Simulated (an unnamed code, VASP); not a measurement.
## Bi5Se3 in VASP and in the unnamed code

INCAR

```
SYSTEM = Bi5Se3
PREC = Accurate
ENCUT = 520
EDIFF = 1E-7
ISMEAR = 0
SIGMA = 0.1
LREAL = Auto
LASPH = .True.
NELM = 80
ALGO = Normal
ISIF = 2
LWAVE = .False.
LCHARG = .True.
LDIPOL = .True.
IDIPOL = 3
DIPOL = 0.5 0.5 0.500
GGA = PS
LELF = .True.
LVHAR = .True.
LVACPOTAV = .True.
NBANDS = 107
```

KPOINTS

```
regular mesh
0
Gamma
  9 9 1
  0 0 0
```

Contents of POSCAR:

```
Bi5Se3
1.0
    4.2615963455      0.0000000000      0.0000000000
   -2.1307981728      3.6906506959      0.0000000000
    0.0000000000      0.0000000000     43.0908237335
Bi Se
10 6
Direct
    0.0000000000      0.0000000000      0.1740509777
    0.6666666667      0.3333333333      0.2146890767
    0.0000000000      0.0000000000      0.3049125465
    0.3333333333      0.6666666667      0.3894574807
    0.6666666667      0.3333333333      0.4796809505
    0.3333333333      0.6666666667      0.5203190495
    0.6666666667      0.3333333333      0.6105425193
    0.0000000000      0.0000000000      0.6950874535
    0.3333333333      0.6666666667      0.7853109233
    0.0000000000      0.0000000000      0.8259490223
    0.3333333333      0.6666666667      0.2695926360
    0.6666666667      0.3333333333      0.3471850136
    0.0000000000      0.0000000000      0.4247773912
    0.0000000000      0.0000000000      0.5752226088
    0.3333333333      0.6666666667      0.6528149864
    0.6666666667      0.3333333333      0.7304073640
```

Input for the unnamed code:

```yaml
crystal:
  lattice:
    - [4.2615963455, 0.0, 0.0]
    - [-2.1307981728, 3.6906506959, 0.0]
    - [0.0, 0.0, 43.0908237335]
  atoms:
    - { symbol: Bi, position: [0.0, 0.0, 0.1740509777] }
    - { symbol: Bi, position: [0.6666666667, 0.3333333333, 0.2146890767] }
    - { symbol: Se, position: [0.3333333333, 0.6666666667, 0.269592636] }
    - { symbol: Bi, position: [0.0, 0.0, 0.3049125465] }
    - { symbol: Se, position: [0.6666666667, 0.3333333333, 0.3471850136] }
    - { symbol: Bi, position: [0.3333333333, 0.6666666667, 0.3894574807] }
    - { symbol: Se, position: [0.0, 0.0, 0.4247773912] }
    - { symbol: Bi, position: [0.6666666667, 0.3333333333, 0.4796809505] }
    - { symbol: Bi, position: [0.3333333333, 0.6666666667, 0.5203190495] }
    - { symbol: Se, position: [0.0, 0.0, 0.5752226088] }
    - { symbol: Bi, position: [0.6666666667, 0.3333333333, 0.6105425193] }
    - { symbol: Se, position: [0.3333333333, 0.6666666667, 0.6528149864] }
    - { symbol: Bi, position: [0.0, 0.0, 0.6950874535] }
    - { symbol: Se, position: [0.6666666667, 0.3333333333, 0.730407364] }
    - { symbol: Bi, position: [0.3333333333, 0.6666666667, 0.7853109233] }
    - { symbol: Bi, position: [0.0, 0.0, 0.8259490223] }
basis:
  ecutwfc: 420
kpoints:
  mp_grid: { grid: [9, 9, 1] }
hamiltonian:
  xc: pbesol
scf:
  occupations: { method: gaussian, width: 0.1 }
output:
  forces: true
  stress: true
  eigenvalues: true
  write_density: true
  write_potential: true
  elf: true
  volumetric_format: npy
efield:
  axis: 3
  dipole_correction: true
  ramp_width: 0.04
```

Alike in both runs: task single point; functional PBEsol; k mesh 9 × 9 × 1; occupations gaussian, width 0.1 eV; no spin polarisation.

|  | VASP | unnamed code |
| --- | --- | --- |
| version | VASP 6.6.1 | unnamed code |
| potentials or method | VASP PAW PBE potentials, release 64 (Bi_d, Se) | scalar-relativistic, plane waves, PAW |
| plane-wave cutoff (eV) | 520 | 420 |
| valence electrons in the cell | 186 | 246 |

```csv
,VASP,unnamed code,unnamed code less VASP
gap on the k mesh at the Fermi level (eV),none,none,-
rms of the force components (eV/Å),0.019,0.018,-0.0015
"work function, face that differs most (eV)",4.28,4.28,-0.003
```

VASP's potentials were made for PBE, not for PBEsol. A gap of «none» marks a metal or a gap that the smearing closes. The functional is the same, so the differences come from potentials, cutoffs and numerics. VASP's potentials hold 186 valence electrons a cell and the unnamed code's 246, so a difference there can come from the potentials and not from the codes. The unnamed code's warnings: xc potential rough in thin density.

Spin-orbit coupling is off throughout.

How long it took:

- unnamed code: 91 s of wall time on 2 threads of an Intel Xeon Platinum 8175M (Skylake/Cascade Lake), started by `dft run input.yaml --threads 2 --pin off --max-ram 5120MiB --backend cpu --events-out ev --progress --plain --runs-dir out`.

Each run was timed once on a shared host, so it is rough. A run may also have computed things that aren't shown. The unnamed code was a development build. These times show the scale of the cost.
